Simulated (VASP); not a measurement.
# Ti (Fm-3m) in VASP: band structure with RPBE

Aim: the band structure of Ti with RPBE.

Program: VASP 6.6.1. These are calculated values, not measurements. Logs are shortened: lines on timing, memory, paths and dates and some standing lists are left out, and cuts for length are marked.

## 1. The cell of the first run

Symmetry: Fm-3m, No. 225, cubic system. The conventional cell has a = 4.060 Å, b = 4.060 Å, c = 4.060 Å, α = 90.00°, β = 90.00°, γ = 90.00°. Within 3.8 Å of Ti (site symmetry m-3m) lie 12 Ti at 2.87 Å.

This isn't the form of Ti at room conditions, which is hcp.

## 2. Band structure, RPBE

INCAR

```
SYSTEM = Ti
ALGO = Normal
EDIFF = 1E-7
ENCUT = 550
GGA = RP
GGA_COMPAT = .False.
ISMEAR = 1
LASPH = .True.
LCHARG = .False.
LMAXMIX = 4
LREAL = .False.
LWAVE = .False.
NBANDS = 17
NELM = 120
PREC = Accurate
SIGMA = 0.05
```

KPOINTS

```
Automatic mesh
0
Gamma
  26 26 26
  0 0 0
```

KPOINTS_OPT

```
path GXWKGLUWLK,UX
12
line-mode
reciprocal
 0.0000000000  0.0000000000  0.0000000000  G
 0.5000000000  0.0000000000  0.5000000000  X

 0.5000000000  0.0000000000  0.5000000000  X
 0.5000000000  0.2500000000  0.7500000000  W

 0.5000000000  0.2500000000  0.7500000000  W
 0.3750000000  0.3750000000  0.7500000000  K

 0.3750000000  0.3750000000  0.7500000000  K
 0.0000000000  0.0000000000  0.0000000000  G

 0.0000000000  0.0000000000  0.0000000000  G
 0.5000000000  0.5000000000  0.5000000000  L

 0.5000000000  0.5000000000  0.5000000000  L
 0.6250000000  0.2500000000  0.6250000000  U

 0.6250000000  0.2500000000  0.6250000000  U
 0.5000000000  0.2500000000  0.7500000000  W

 0.5000000000  0.2500000000  0.7500000000  W
 0.5000000000  0.5000000000  0.5000000000  L

 0.5000000000  0.5000000000  0.5000000000  L
 0.3750000000  0.3750000000  0.7500000000  K

 0.6250000000  0.2500000000  0.6250000000  U
 0.5000000000  0.0000000000  0.5000000000  X
```

POSCAR

```
Ti
1.0
    0.0000000000      2.0300000000      2.0300000000
    2.0300000000      0.0000000000      2.0300000000
    2.0300000000      2.0300000000      0.0000000000
Ti
1
Direct
    0.0000000000      0.0000000000      0.0000000000
```

Potentials or basis: VASP PAW PBE potentials, release 64 (Ti_sv).

Started as:

```bash
> cat potpaw_PBE.64/Ti_sv/POTCAR > POTCAR
> mpirun -np 1 vasp_std > vasp.out
```

OUTCAR:

```text
SYSTEM = Ti
   EDIFF = 1E-7
   ENCUT = 550
   GGA = RP
   ISMEAR = 1
   LASPH = .True.
   LREAL = .False.
   NELM = 120
   PREC = Accurate

 ion  position               nearest neighbor table
   1  0.000  0.000  0.000-

  LATTYP: Found a face centered cubic cell.
 ALAT       =     4.0600000000

  Lattice vectors:

 A1 = (   0.0000000000,   2.0300000000,   2.0300000000)
 A2 = (   2.0300000000,   0.0000000000,   2.0300000000)
 A3 = (   2.0300000000,   2.0300000000,   0.0000000000)

Analysis of symmetry for initial positions (statically):
=====================================================================
 Subroutine PRICEL returns:
 Original cell was already a primitive cell.

 Routine SETGRP: Setting up the symmetry group for a
 face centered cubic supercell.

 Subroutine GETGRP returns: Found 48 space group operations
 (whereof 48 operations were pure point group operations)
 out of a pool of 48 trial point group operations.

The static configuration has the point symmetry O_h .

Analysis of symmetry for dynamics (positions and initial velocities):
=====================================================================
 Subroutine PRICEL returns:
 Original cell was already a primitive cell.

 Routine SETGRP: Setting up the symmetry group for a
 face centered cubic supercell.

 Subroutine GETGRP returns: Found 48 space group operations
 (whereof 48 operations were pure point group operations)
 out of a pool of 48 trial point group operations.

The dynamic configuration has the point symmetry O_h .

 Subroutine INISYM returns: Found 48 space group operations
 (whereof 48 operations are pure point group operations),
 and found     1 'primitive' translations

----------------------------------------------------------------------------------------

                                     Primitive cell

  volume of cell :      16.7309

  direct lattice vectors                    reciprocal lattice vectors
     0.000000000  2.030000000  2.030000000    -0.246305419  0.246305419  0.246305419
     2.030000000  0.000000000  2.030000000     0.246305419 -0.246305419  0.246305419
     2.030000000  2.030000000  0.000000000     0.246305419  0.246305419 -0.246305419

  length of vectors
     2.870853532  2.870853532  2.870853532     0.426613499  0.426613499  0.426613499

  position of ions in fractional coordinates (direct lattice)
     0.000000000  0.000000000  0.000000000

  ion indices of the primitive-cell ions
   primitive index   ion index
                 1           1

----------------------------------------------------------------------------------------

 KPOINTS: Automatic mesh

Automatic generation of k-mesh.
 Grid dimensions read from file:
 generate k-points for:   26   26   26

 Generating k-lattice:

  Cartesian coordinates                     Fractional coordinates (reciprocal lattice)
    -0.009473285  0.009473285  0.009473285     0.038461538  0.000000000  0.000000000
     0.009473285 -0.009473285  0.009473285     0.000000000  0.038461538  0.000000000
     0.009473285  0.009473285 -0.009473285     0.000000000  0.000000000  0.038461538

  Length of vectors
     0.016408212  0.016408212  0.016408212

  Shift w.r.t. Gamma in fractional coordinates (k-lattice)
     0.000000000  0.000000000  0.000000000

 Subroutine IBZKPT returns following result:
 ===========================================

 Found    511 irreducible k-points:

 Following reciprocal coordinates:
            Coordinates               Weight
  0.000000  0.000000  0.000000      1.000000
  0.038462  0.000000  0.000000      8.000000
  0.076923  0.000000  0.000000      8.000000
  0.115385  0.000000  0.000000      8.000000
  0.153846  0.000000  0.000000      8.000000
  0.192308  0.000000  0.000000      8.000000
[... 16 lines left out ...]
  0.346154  0.038462  0.000000     24.000000
  0.384615  0.038462  0.000000     24.000000
 [... further k-points ...]
   k-points           NKPTS =    511   k-points in BZ     NKDIM =    511   number of bands    NBANDS=     17
   number of dos      NEDOS =    301   number of ions     NIONS =      1
   total plane-waves  NPLWV =  13824
   dimension x,y,z NGX =    24 NGY =   24 NGZ =   24
   dimension x,y,z NGXF=    48 NGYF=   48 NGZF=   48
   ions per type =               1
   NGX,Y,Z   is equivalent  to a cutoff of  13.90, 13.90, 13.90 a.u.
   NGXF,Y,Z  is equivalent  to a cutoff of  27.80, 27.80, 27.80 a.u.
 SYSTEM =  Ti
   PREC   = accura    normal or accurate (medium, high low for compatibility)
   ISTART =      0    job   : 0-new  1-cont  2-samecut
   ICHARG =      2    charge: 1-file 2-atom 10-const
   ISPIN  =      1    spin polarized calculation?
   LNONCOLLINEAR =      F non collinear calculations
   LSORBIT =      F    spin-orbit coupling
   LASPH  =      T    aspherical Exc in radial PAW
   ENCUT  =  550.0 eV  40.42 Ry    6.36 a.u.   5.49  5.49  5.49*2*pi/ulx,y,z
   NELM   =    120;   NELMIN=  2; NELMDL= -5     # of ELM steps
   EDIFF  = 0.1E-06   stopping-criterion for ELM
   LREAL  =      F    real-space projection
   EDIFFG = 0.1E-05   stopping-criterion for IOM
   NSW    =      0    number of steps for IOM
   IBRION =     -1    ionic relax: 0-MD 1-quasi-New 2-CG
   NFREE  =      0    steps in history (QN), initial steepest desc. (CG)
   ISIF   =      2    stress and relaxation
   ISYM   =      2    0-nonsym 1-usesym 2-fastsym
   POTIM  = 0.5000    time-step for ionic-motion
   TEBEG  =    0.0;   TEEND  =   0.0 temperature during run

   SCALEE = 1.0000    scale energy and forces
   PSTRESS=    0.0 pullay stress
   NELECT =      12.0000    total number of electrons
   NUPDOWN=      -1.0000    fix difference up-down
   EMIN   =  10.00;   EMAX   =-10.00  energy-range for DOS
   EFERMI =   0.00;   METHOD = LEGACY
   ISMEAR =     1;   SIGMA  =   0.05  broadening in eV -4-tet -1-fermi 0-gaus
   EFERMI_NEDOS =   21; number of points for ismear=-14 and -15
   IALGO  =     38    algorithm
   IMIX   =      4    mixing-type and parameters
     AMIX     =   0.40;   BMIX     =  1.00
     AMIX_MAG =   1.60;   BMIX_MAG =  1.00
  volume/ion in A,a.u.               =      16.73       112.91
  Fermi-wavevector in a.u.,A,eV,Ry     =   1.465421  2.769245 29.217967  2.147460
  Thomas-Fermi vector in A             =   2.581280
   LORBIT       =      0    0 simple, 1 ext, 2 COOP (PROOUT), +10 PAW based schemes
   GGA     = RP    functional components
   LHFCALC =     F    Hartree Fock is set to
   AEXX    =    0.0000 exact exchange contribution
   IVDW    =     0    specifies the selected vdW correction
   LEPSILON=     F    determine dielectric tensor
   LRPA    =     F    only Hartree local field effects (RPA)

   CSHIFT  =0.1000    complex shift for real part using Kramers Kronig

   OMEGAMAX=  -1.0    maximum frequency
 non-spin polarized calculation
 Methfessel and Paxton  Order N= 1 SIGMA  =   0.05
  energy-cutoff  :      550.00
  volume of cell :       16.73
 maximum number of plane-waves:       531
 NGX is ok and might be reduce to    24

 number of electron      12.0000002 magnetization

 Free energy of the ion-electron system (eV)
  ---------------------------------------------------
  ext. energy  EPLUGINS =         0.00000000
  ---------------------------------------------------
  free energy    TOTEN  =        -7.35386220 eV

  energy without entropy =       -7.35390550  energy(sigma->0) =       -7.35387663

 E-fermi :   8.7378     XC(G=0): -11.5687

 val. band max:        8.7350752819   @ k =   0.2692   0.1538   0.0769
 cond. band min:       8.7414574137   @ k =  -0.2692   0.2308   0.0000
 fundamental gap:      0.0063821318
 Fermi energy:         8.7377931525

 k-point     1 :       0.0000    0.0000    0.0000
  band No.  band energies     occupation
      1     -48.0484      2.00000
      2     -23.7961      2.00000
      3     -23.7961      2.00000
      4     -23.7961      2.00000
      5       2.5324      2.00000
      6       9.6452     -0.00000
[... 9 lines left out ...]
     16      34.0641      0.00000
     17      34.0641      0.00000

 k-point     2 :       0.0385    0.0000    0.0000
  band No.  band energies     occupation
      1     -48.0464      2.00000
      2     -23.8074      2.00000
      3     -23.7975      2.00000
      4     -23.7975      2.00000
      5       2.5823      2.00000
      6       9.6132     -0.00000
[... 9 lines left out ...]
     16      34.0446      0.00000
     17      34.0446      0.00000

 k-point     3 :       0.0769    0.0000    0.0000
  band No.  band energies     occupation
      1     -48.0405      2.00000
      2     -23.8405      2.00000
      3     -23.8016      2.00000
      4     -23.8016      2.00000
      5       2.7302      2.00000
      6       9.5216     -0.00000
[... 9 lines left out ...]
     16      33.9753      0.00000
     17      33.9753      0.00000

 k-point     4 :       0.1154    0.0000    0.0000
  band No.  band energies     occupation
      1     -48.0310      2.00000
      2     -23.8934      2.00000
      3     -23.8081      2.00000
      4     -23.8081      2.00000
      5       2.9712      2.00000
      6       9.3824     -0.00000
[... 9 lines left out ...]
     16      33.8253      0.00000
     17      33.8253      0.00000

 k-point     5 :       0.1538    0.0000    0.0000
  band No.  band energies     occupation
      1     -48.0185      2.00000
      2     -23.9627      2.00000
      3     -23.8168      2.00000
      4     -23.8168      2.00000
      5       3.2963      2.00000
      6       9.2137     -0.00000
[... 9 lines left out ...]
     16      33.5565      0.00000
     17      33.5565      0.00000

 k-point     6 :       0.1923    0.0000    0.0000
  band No.  band energies     occupation
      1     -48.0036      2.00000
      2     -24.0439      2.00000
      3     -23.8270      2.00000
      4     -23.8270      2.00000
      5       3.6918      2.00000
      6       9.0371     -0.00000
[... 9 lines left out ...]
     16      33.1553      0.00000
     17      33.1553      0.00000

 k-point     7 :       0.2308    0.0000    0.0000
  band No.  band energies     occupation
      1     -47.9872      2.00000
      2     -24.1322      2.00000
      3     -23.8381      2.00000
      4     -23.8381      2.00000
      5       4.1383      2.00000
      6       8.8769     -0.00060
[... 9 lines left out ...]
     16      32.6636      0.00000
     17      32.6636      0.00000

 k-point     8 :       0.2692    0.0000    0.0000
  band No.  band energies     occupation
      1     -47.9703      2.00000
      2     -24.2222      2.00000
      3     -23.8496      2.00000
      4     -23.8496      2.00000
      5       4.6079      2.00000
      6       8.7601      0.32077
[... 9 lines left out ...]
     16      32.1751      0.00000
     17      32.6692      0.00000
[... 203 lines left out ...]
      1     -48.0072      2.00000
      2     -24.0185      2.00000
      3     -23.8327      2.00000
      4     -23.8220      2.00000
      5       3.5935      2.00000
      6       9.0624     -0.00000
[... 9 lines left out ...]
     16      33.4195      0.00000
     17      33.8087      0.00000

 k-point    20 :       0.2308    0.0385    0.0000
  band No.  band energies     occupation
      1     -47.9914      2.00000
      2     -24.1040      2.00000
      3     -23.8443      2.00000
      4     -23.8325      2.00000
      5       4.0243      2.00000
      6       8.8965     -0.00007
[... 9 lines left out ...]
     16      33.0931      0.00000
     17      33.4980      0.00000

 k-point    21 :       0.2692    0.0385    0.0000
  band No.  band energies     occupation
      1     -47.9746      2.00000
      2     -24.1929      2.00000
      3     -23.8559      2.00000
      4     -23.8441      2.00000
      5       4.4887      2.00000
      6       8.7633      0.24930
[... 9 lines left out ...]
     16      32.7439      0.00000
     17      33.3558      0.00000

 k-point    22 :       0.3077    0.0385    0.0000
  band No.  band energies     occupation
      1     -47.9580      2.00000
      2     -24.2802      2.00000
      3     -23.8668      2.00000
      4     -23.8560      2.00000
      5       4.9525      2.00000
      6       8.6906      2.03642
[... 9 lines left out ...]
     16      32.4265      0.00000
     17      33.5634      0.00000

 k-point    23 :       0.3462    0.0385    0.0000
  band No.  band energies     occupation
      1     -47.9425      2.00000
      2     -24.3609      2.00000
      3     -23.8766      2.00000
      4     -23.8676      2.00000
      5       5.3720      2.00000
      6       8.7060      1.87080
[... 9 lines left out ...]
     16      32.1767      0.00000
     17      34.0881      0.00000

 k-point    24 :       0.3846    0.0385    0.0000
  band No.  band energies     occupation
      1     -47.9289      2.00000
      2     -24.4304      2.00000
      3     -23.8845      2.00000
      4     -23.8781      2.00000
      5       5.7042      2.00000
      6       8.8224     -0.03785
[... 9 lines left out ...]
     16      31.9990      0.00000
     17      34.7831      0.00000

 [... further k-points ...]

------------------------ aborting loop because EDIFF is reached ----------------------------------------

  FORCE on cell =-STRESS in cart. coord.  units (eV):
  Direction    XX          YY          ZZ          XY          YZ          ZX
  --------------------------------------------------------------------------------------
  -------------------------------------------------------------------------------------
  Total        0.7703212      0.7703212      0.7703212     -0.0000000     -0.0000000     -0.0000000
  in kB       73.7673699     73.7673699     73.7673699     -0.0000000     -0.0000000     -0.0000000
  external PRESSURE =      73.7673699 kB  Pullay stress =       0.0000000 kB

 VOLUME and BASIS-vectors are now :
 -----------------------------------------------------------------------------
  energy-cutoff  :      550.00
  volume of cell :       16.73
      direct lattice vectors                 reciprocal lattice vectors
     0.000000000  2.030000000  2.030000000    -0.246305419  0.246305419  0.246305419
     2.030000000  0.000000000  2.030000000     0.246305419 -0.246305419  0.246305419
     2.030000000  2.030000000  0.000000000     0.246305419  0.246305419 -0.246305419

 POSITION                                       TOTAL-FORCE (eV/Angst)
 -----------------------------------------------------------------------------------
      0.00000      0.00000      0.00000         0.000000     -0.000000      0.000000
 -----------------------------------------------------------------------------------
    total drift:                               -0.000000     -0.000000      0.000000

  FREE ENERGIE OF THE ION-ELECTRON SYSTEM (eV)
  ---------------------------------------------------
  free  energy   TOTEN  =        -7.3538621969 eV

  energy  without entropy=       -7.3539055003  energy(sigma->0) =       -7.35387663
```

It took 2 min on 1 thread of AMD EPYC 9R45 (Zen 5), shared host; peak memory 0.3 GiB.

What came out:

| Property | Result |
| --- | --- |
| Free energy | -7.3539 eV |
| Pressure | 7.4 GPa |
| Band gap along the path | zero within the smearing |

Levels at the corners of the path, in eV from the Fermi level:
```csv
point,band 4,band 5,band 6,band 7,band 8,band 9
Γ,-32.53,-6.21,0.91,0.91,0.91,2.63
X,-32.80,-2.70,-1.81,2.99,3.75,4.03
X,-32.80,-2.70,-1.81,2.99,3.75,4.03
W,-32.81,-1.60,-0.40,-0.40,2.23,4.03
W,-32.81,-1.60,-0.40,-0.40,2.23,4.03
K,-32.74,-1.81,-1.28,0.72,2.71,3.59
K,-32.74,-1.81,-1.28,0.72,2.71,3.59
Γ,-32.53,-6.21,0.91,0.91,0.91,2.63
Γ,-32.53,-6.21,0.91,0.91,0.91,2.63
L,-32.63,-2.67,0.69,0.79,0.79,3.74
L,-32.63,-2.67,0.69,0.79,0.79,3.74
U,-32.74,-1.81,-1.28,0.72,2.71,3.59
U,-32.74,-1.81,-1.28,0.72,2.71,3.59
W,-32.81,-1.60,-0.40,-0.40,2.23,4.03
W,-32.81,-1.60,-0.40,-0.40,2.23,4.03
L,-32.63,-2.67,0.69,0.79,0.79,3.74
L,-32.63,-2.67,0.69,0.79,0.79,3.74
K,-32.74,-1.81,-1.28,0.72,2.71,3.59
U,-32.74,-1.81,-1.28,0.72,2.71,3.59
X,-32.80,-2.70,-1.81,2.99,3.75,4.03
```

Caveat: the cell stands under pressure; the PAW data sets were made with another functional, which shifts forces and pressure a little.
